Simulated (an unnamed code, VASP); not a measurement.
## VN2 in VASP and in the unnamed code

```xyz
6
Lattice="-2.0047 2.0047 2.7726 2.0047 -2.0047 2.7726 2.0047 2.0047 -2.7726" Properties=species:S:1:pos:R:3 pbc="T T T"
V     0.0000    0.0000    1.3863
V     0.0000    0.0000    4.1589
N     2.4628    0.4581    0.0000
N     1.5466    0.4581    2.7726
N    -0.4581    1.5466    2.7726
N     0.4581    1.5466    0.0000
```

Alike in both runs: task single point; functional PBEsol; k mesh 18 × 18 × 18; occupations gaussian, width 0.15 eV; no spin polarisation.

|  | VASP | unnamed code |
| --- | --- | --- |
| version | VASP 6.6.1 | unnamed code |
| potentials or method | VASP PAW PBE potentials, release 64 (V_sv, N) | scalar-relativistic, plane waves, PAW |
| plane-wave cutoff (eV) | 520 | 420 |
| valence electrons in the cell | 46 | 46 |

```tsv
	VASP	unnamed code	unnamed code less VASP
gap on the k mesh at the Fermi level (eV)	none	none	-
pressure (GPa)	13.6	12.7	-0.95
traceless stress, the component that is largest in VASP (GPa)	-63.72	-63.31	+0.411
rms of the force components (eV/Å)	0.675	0.606	-0.0697
```

VASP's potentials were made for PBE, not for PBEsol. Atom by atom the forces differ by 0.070 eV/Å (rms over components). A gap of «none» marks a metal or a gap that the smearing closes.

Time and hardware:

- unnamed code: 14 s of wall time on 1 thread of an Intel Xeon 6975P-C (Granite Rapids), started by `dft run input.yaml --threads 1 --pin off --max-ram 2560MiB --backend cpu --events-out ev --progress --plain --runs-dir out`.

Each run was timed once on a host shared with other jobs, which can slow it. A run may also have computed things that aren't shown. The unnamed code was a development build. These times show the scale of the cost.
